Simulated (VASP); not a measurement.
Input of a VASP 6.6.1 run:

File INCAR:

```
PREC = Accurate
ENCUT = 500
EDIFF = 1E-7
ISMEAR = 0
SIGMA = 0.02
LREAL = False
LASPH = True
NELM = 120
ALGO = Normal
ISIF = 4
LWAVE = False
LCHARG = False
GGA = PE
IBRION = 2
NSW = 50
EDIFFG = -0.01
GGA_COMPAT = False
NELMIN = 4
```

Contents of KPOINTS:

```
regular mesh
0
Gamma
  4 4 8
```

File POSCAR:

```
CaZnBr4
1.0
    4.7718827986     -4.7614913018      0.0000000000
    4.7718827986      4.7614913018      0.0000000000
    0.0000000000      0.0000000000      4.0955753173
Ca Zn Br
1 1 4
Direct
    0.5000000000      0.5000000000      0.5000000000
    0.0000000000      0.0000000000      0.0000000000
    0.8173285460      0.1826714540      0.5000000000
    0.2882808466      0.2882808466      0.0000000000
    0.7117191534      0.7117191534      0.0000000000
    0.1826714540      0.8173285460      0.5000000000
```

Potentials or basis: VASP PAW PBE potentials, release 64 (Ca_sv, Zn, Br).

Command:

```bash
$ cat potpaw_PBE.64/Ca_sv/POTCAR potpaw_PBE.64/Zn/POTCAR potpaw_PBE.64/Br/POTCAR > POTCAR
$ mpirun -np 1 vasp_std > vasp.out
```

Task: Predict the band gap on the k mesh.

Result: 2.07 eV.

Forces in eV/Å, atoms in the order of the input:
```
Ca   0.000  0.000  0.000
Zn   0.000  0.000  0.000
Br   0.000  0.003  0.000
Br  -0.001  0.000  0.000
Br   0.001  0.000  0.000
Br   0.000 -0.003  0.000
```

A k mesh can miss the band edges.

The PBE cell relaxation behind this (6 atoms in its input) took 7.9 min of wall time on one MPI rank of Intel Xeon 6975P-C (Granite Rapids). The host was shared with other jobs, which can slow a run.
